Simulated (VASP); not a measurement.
# NaCl (Fm-3m) in VASP: vibrations by perturbation theory with PBE

Aim: the vibrations by perturbation theory of NaCl with PBE.

Everything below comes from runs of VASP 6.6.1. Logs are shortened: lines on timing, memory, paths and dates and some standing lists are left out, and cuts for length are marked.

**1. The cell of the first run**

It takes space group Fm-3m (No. 225, cubic). Conventional cell: a = 5.696 Å, b = 5.696 Å, c = 5.696 Å, α = 90.00°, β = 90.00°, γ = 90.00°. Na (site symmetry m-3m) has 6 Cl at 2.85 Å within 3.8 Å. Within 3.8 Å of Cl (site symmetry m-3m) lie 6 Na at 2.85 Å.

**2. Vibrations by perturbation theory, PBE**

Contents of INCAR:

```
  PREC = Accurate
  ENCUT = 500
  EDIFF = 1E-8
  ISMEAR = 0
  SIGMA = 0.01
  LREAL = F
  LASPH = T
  NELM = 120
  ALGO = Normal
  ISIF = 2
  LWAVE = F
  LCHARG = F
  GGA = PE
  IBRION = 8
  NSW = 1
  LEPSILON = T
  GGA_COMPAT = F
```

Contents of KPOINTS:

```
Automatic mesh
0
Gamma
  8 8 8
```

Contents of POSCAR:

```
NaCl
1.0
    0.0000000000      2.8479442240      2.8479442240
    2.8479442240      0.0000000000      2.8479442240
    2.8479442240      2.8479442240      0.0000000000
Na Cl
1 1
Direct
    0.0000000000      0.0000000000      0.0000000000
    0.5000000000      0.5000000000      0.5000000000
```

Potentials or basis: VASP PAW PBE potentials, release 64 (Na_pv, Cl).

Run with:

```sh
> cat potpaw_PBE.64/Na_pv/POTCAR potpaw_PBE.64/Cl/POTCAR > POTCAR
> mpirun -np 1 vasp_std > vasp.out
```

OUTCAR:

```text
PREC = Accurate
   ENCUT = 500
   EDIFF = 1E-8
   ISMEAR = 0
   LREAL = F
   LASPH = T
   NELM = 120
   ISIF = 2
   GGA = PE
   IBRION = 8
   NSW = 1
   LEPSILON = T

 ion  position               nearest neighbor table
   1  0.000  0.000  0.000-
   2  0.500  0.500  0.500-

  LATTYP: Found a face centered cubic cell.
 ALAT       =     5.6958884480

  Lattice vectors:

 A1 = (   0.0000000000,   2.8479442240,   2.8479442240)
 A2 = (   2.8479442240,   0.0000000000,   2.8479442240)
 A3 = (   2.8479442240,   2.8479442240,   0.0000000000)

Analysis of symmetry for initial positions (statically):
=====================================================================
 Subroutine PRICEL returns:
 Original cell was already a primitive cell.

 Routine SETGRP: Setting up the symmetry group for a
 face centered cubic supercell.

 Subroutine GETGRP returns: Found 48 space group operations
 (whereof 48 operations were pure point group operations)
 out of a pool of 48 trial point group operations.

The static configuration has the point symmetry O_h .

Analysis of symmetry for dynamics (positions and initial velocities):
=====================================================================
 Subroutine PRICEL returns:
 Original cell was already a primitive cell.

 Routine SETGRP: Setting up the symmetry group for a
 face centered cubic supercell.

 Subroutine GETGRP returns: Found 48 space group operations
 (whereof 48 operations were pure point group operations)
 out of a pool of 48 trial point group operations.

The dynamic configuration has the point symmetry O_h .

 Subroutine INISYM returns: Found 48 space group operations
 (whereof 48 operations are pure point group operations),
 and found     1 'primitive' translations

----------------------------------------------------------------------------------------

                                     Primitive cell

  volume of cell :      46.1981

  direct lattice vectors                    reciprocal lattice vectors
     0.000000000  2.847944224  2.847944224    -0.175565236  0.175565236  0.175565236
     2.847944224  0.000000000  2.847944224     0.175565236 -0.175565236  0.175565236
     2.847944224  2.847944224  0.000000000     0.175565236  0.175565236 -0.175565236

  length of vectors
     4.027601346  4.027601346  4.027601346     0.304087909  0.304087909  0.304087909

  position of ions in fractional coordinates (direct lattice)
     0.000000000  0.000000000  0.000000000
     0.500000000  0.500000000  0.500000000

  ion indices of the primitive-cell ions
   primitive index   ion index
                 1           1
                 2           2

----------------------------------------------------------------------------------------

 KPOINTS: Automatic mesh

Automatic generation of k-mesh.
 Grid dimensions read from file:
 generate k-points for:    8    8    8

 Generating k-lattice:

  Cartesian coordinates                     Fractional coordinates (reciprocal lattice)
    -0.021945655  0.021945655  0.021945655     0.125000000  0.000000000  0.000000000
     0.021945655 -0.021945655  0.021945655     0.000000000  0.125000000  0.000000000
     0.021945655  0.021945655 -0.021945655     0.000000000  0.000000000  0.125000000

  Length of vectors
     0.038010989  0.038010989  0.038010989

  Shift w.r.t. Gamma in fractional coordinates (k-lattice)
     0.000000000  0.000000000  0.000000000

 Subroutine IBZKPT returns following result:
 ===========================================

 Found     29 irreducible k-points:

 Following reciprocal coordinates:
            Coordinates               Weight
[... 441 lines left out ...]
  energy-cutoff  :      500.00
  volume of cell :       46.20
      direct lattice vectors                 reciprocal lattice vectors
     0.000000000  2.847944224  2.847944224    -0.175565236  0.175565236  0.175565236
     2.847944224  0.000000000  2.847944224     0.175565236 -0.175565236  0.175565236
     2.847944224  2.847944224  0.000000000     0.175565236  0.175565236 -0.175565236

 POSITION                                       TOTAL-FORCE (eV/Angst)
 -----------------------------------------------------------------------------------
      0.00000      0.00000      0.00000        -0.000000      0.000000      0.000000
      2.84794      2.84794      2.84794         0.000000     -0.000000     -0.000000
 -----------------------------------------------------------------------------------
    total drift:                               -0.000000      0.000000      0.000000

  FREE ENERGIE OF THE ION-ELECTRON SYSTEM (eV)
  ---------------------------------------------------
  free  energy   TOTEN  =        -6.7777166966 eV

  energy  without entropy=       -6.7777166966  energy(sigma->0) =       -6.77771670

 HEAD OF MICROSCOPIC STATIC DIELECTRIC TENSOR (INDEPENDENT PARTICLE, excluding Hartree and local field effects)
 ------------------------------------------------------
           2.720143    -0.000000     0.000000
           0.000000     2.720143     0.000000
          -0.000000    -0.000000     2.720143
 ------------------------------------------------------

 Free energy of the ion-electron system (eV)
  ---------------------------------------------------
  ---------------------------------------------------
  free energy    TOTEN  =        -0.21506721 eV

  energy without entropy =       -0.21506721

------------------------ aborting loop because EDIFF is reached ----------------------------------------

--------------------------------------- Ionic step        2  -------------------------------------------

------------------------ aborting loop because EDIFF is reached ----------------------------------------

--------------------------------------- Ionic step        3  -------------------------------------------

------------------------ aborting loop because EDIFF is reached ----------------------------------------

 PIEZOELECTRIC TENSOR FIELD DIRECTION 3  (e Angst)
 -----------------------------------------------------------------------------
    -0.00023  0.00000 -0.00000           (  0.00000  0.00000  0.00000)
     0.00000 -0.00023  0.00000           (  0.00000  0.00000  0.00000)
    -0.00000  0.00000 -0.00035           (  0.00000  0.00000  0.00000)

 PIEZOELECTRIC TENSOR FIELD DIRECTION 3  (C/m^2)
 -----------------------------------------------------------------------------
    -0.00008  0.00000 -0.00000
     0.00000 -0.00008  0.00000
    -0.00000  0.00000 -0.00012

--------------------------------------- Ionic step        4  -------------------------------------------

------------------------ aborting loop because EDIFF is reached ----------------------------------------

[... ionic steps 5 to 6 ...]

--------------------------------------- Ionic step        7  -------------------------------------------

 Free energy of the ion-electron system (eV)
  ---------------------------------------------------
  ---------------------------------------------------
  free energy    TOTEN  =        -0.19525970 eV

  energy without entropy =       -0.19525970

------------------------ aborting loop because EDIFF is reached ----------------------------------------

 INTERNAL STRAIN TENSOR  FOR ION    2  DIRECTION 1   (eV/Angst):
 -----------------------------------------------------------------------------
     0.00277 -0.00000  0.00000
    -0.00000  0.00344  0.00000
     0.00000  0.00000  0.00344

 MACROSCOPIC STATIC DIELECTRIC TENSOR (including local field effects in DFT)
 ------------------------------------------------------
           2.478765     0.000000    -0.000000
          -0.000000     2.478765     0.000000
          -0.000000     0.000000     2.478765
 ------------------------------------------------------

 PIEZOELECTRIC TENSOR (including local field effects)  for field in x, y, z        (e  Angst)
          XX          YY          ZZ          XY          YZ          ZX
  --------------------------------------------------------------------------------
  x     0.00000     0.00000     0.00000     0.00000     0.00000     0.00000
  y     0.00000     0.00000     0.00000     0.00000     0.00000     0.00000
  z     0.00000     0.00000     0.00000     0.00000     0.00000     0.00000

 PIEZOELECTRIC TENSOR (including local field effects)  for field in x, y, z        (C/m^2)
          XX          YY          ZZ          XY          YZ          ZX
  --------------------------------------------------------------------------------
  x     0.00000     0.00000     0.00000     0.00000     0.00000     0.00000
  y     0.00000     0.00000     0.00000     0.00000     0.00000     0.00000
  z     0.00000     0.00000     0.00000     0.00000     0.00000     0.00000

 BORN EFFECTIVE CHARGES (including local field effects) (in |e|, cummulative output)
 ---------------------------------------------------------------------------------
 ion    1
    1     1.10440     0.00000     0.00000
    2     0.00000     1.10440     0.00000
    3     0.00000     0.00000     1.10440
 ion    2
    1    -1.10440     0.00000     0.00000
    2     0.00000    -1.10440     0.00000
    3     0.00000     0.00000    -1.10440

 INTERNAL STRAIN TENSOR FOR ION    2 for displacements in x,y,z  (eV/Angst):
          X           Y           Z          XY          YZ          ZX
  --------------------------------------------------------------------------------
  x     0.00000     0.00000     0.00000     0.00000     0.00000     0.00000
  y     0.00000     0.00000     0.00000     0.00000     0.00000     0.00000
  z     0.00000     0.00000     0.00000     0.00000     0.00000     0.00000

 SECOND DERIVATIVES (NOT SYMMETRIZED)
 ------------------------------------
               1X          1Y          1Z          2X          2Y          2Z
  1X    -1.140583    0.000000    0.000000    1.140583    0.000000    0.000000
  1Y     0.000000   -1.140583    0.000000    0.000000    1.140583    0.000000
  1Z     0.000000    0.000000   -1.140583    0.000000    0.000000    1.140583
  2X     1.179272    0.000000    0.000000   -1.179272    0.000000    0.000000
  2Y     0.000000    1.179272    0.000000    0.000000   -1.179272    0.000000
  2Z     0.000000    0.000000    1.179272    0.000000    0.000000   -1.179272

 Eigenvectors and eigenvalues of the dynamical matrix
 ----------------------------------------------------

   1 f  =    4.500671 THz    28.278551 2PiTHz  150.126229 cm-1    18.613272 meV
             X         Y         Z           dx          dy          dz
      0.000000  0.000000  0.000000     0.773708   -0.000000    0.000000
      2.847944  2.847944  2.847944    -0.633542    0.000000    0.000000
[... 21 lines left out ...]
   6 f/i=    0.036795 THz     0.231191 2PiTHz    1.227354 cm-1     0.152172 meV
             X         Y         Z           dx          dy          dz
      0.000000  0.000000  0.000000     0.089092   -0.345288   -0.523655
      2.847944  2.847944  2.847944     0.108803   -0.421680   -0.639510

--------------------------------------------------------------------------------------------------------

 MACROSCOPIC STATIC DIELECTRIC TENSOR IONIC CONTRIBUTION
 ------------------------------------------------------
           4.118171    -0.000000     0.000000
          -0.000000     4.118171     0.000000
           0.000000     0.000000     4.118171
 ------------------------------------------------------

 ELASTIC MODULI CONTR FROM IONIC RELAXATION (kBar)
 Direction    XX          YY          ZZ          XY          YZ          ZX
 --------------------------------------------------------------------------------
 XX           0.0000      0.0000      0.0000      0.0000      0.0000      0.0000
 YY           0.0000      0.0000      0.0000      0.0000      0.0000      0.0000
 ZZ           0.0000      0.0000      0.0000      0.0000      0.0000      0.0000
 XY           0.0000      0.0000      0.0000      0.0000      0.0000      0.0000
 YZ           0.0000      0.0000      0.0000      0.0000      0.0000      0.0000
 ZX           0.0000      0.0000      0.0000      0.0000      0.0000      0.0000
 --------------------------------------------------------------------------------

 PIEZOELECTRIC TENSOR IONIC CONTR  for field in x, y, z        (C/m^2)
          XX          YY          ZZ          XY          YZ          ZX
  --------------------------------------------------------------------------------
  x     0.00000     0.00000     0.00000     0.00000     0.00000     0.00000
  y     0.00000     0.00000     0.00000     0.00000     0.00000     0.00000
  z     0.00000     0.00000     0.00000     0.00000     0.00000     0.00000
```

Wall time 8.1 min (1 thread of Intel Xeon 8481C, shared host); peak memory 0.23 GiB.

Results:

```yaml
Electronic_dielectric_tensor_diagonal: 2.48
Born_charges_mean_of_the_diagonal: Na +1.10; Cl -1.10 e
Highest_phonon_frequency_at_Γ_LO-TO_splitting_left_out: 150 cm⁻¹
```

Phonon frequencies in cm⁻¹ (negative: imaginary):
```tsv
q point	frequencies
(0.000, 0.000, 0.000)	-1 -1 -1 150 150 150
```

Electronic dielectric tensor:
```
2.48 0.00 0.00
0.00 2.48 0.00
0.00 0.00 2.48
```

Born effective charge tensors (e):
atom 1, Na
```
1.10 0.00 0.00
0.00 1.10 0.00
0.00 0.00 1.10
```
atom 2, Cl
```
-1.10  0.00  0.00
 0.00 -1.10  0.00
 0.00  0.00 -1.10
```
